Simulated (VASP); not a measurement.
Ti2Tl, 3 atoms in the cell. It takes space group Fm-3m (No. 225, cubic). Conventional cell: a = 6.473 Å, b = 6.473 Å, c = 6.473 Å, α = 90.00°, β = 90.00°, γ = 90.00°. Within 3.7 Å of Ti (site symmetry -43m) lie 4 Tl at 2.80 Å and 6 Ti at 3.24 Å. Within 3.7 Å of Tl (site symmetry m-3m) lie 8 Ti at 2.80 Å. The cell was generated, and may not be a known phase.

| Item | Value |
| --- | --- |
| Program | VASP 6.6.1 |
| Task | single point |
| Functional | PBE |
| Potentials or basis | VASP PAW PBE potentials, release 64 (Ti_sv, Tl_d) |
| Cutoff | 500 eV |
| k mesh | 6 × 6 × 6 |
| Occupations | gaussian, width 0.1 eV |
| Spin | collinear spin |
| Starting moments | [1.0, 1.0, 0.0] μB |
| Dipole correction | no |
| Further INCAR settings | ALGO = Normal; EDIFF = 1e-06; NBANDS = 30 |

Potentials or basis: VASP PAW PBE potentials, release 64 (Ti_sv, Tl_d).

Launch:

```sh
$ cat potpaw_PBE.64/Ti_sv/POTCAR potpaw_PBE.64/Tl_d/POTCAR > POTCAR
$ mpirun -np 1 vasp_std > vasp.out
```

Hardware: 1 thread of Intel Xeon 8481C, on a shared host.

Q: How long does it take, and how much memory?

A: Run time: 2 min on 1 thread of Intel Xeon 8481C, on a shared host, peak memory 0.26 GiB. Counts: scf iterations 19, k points 16.
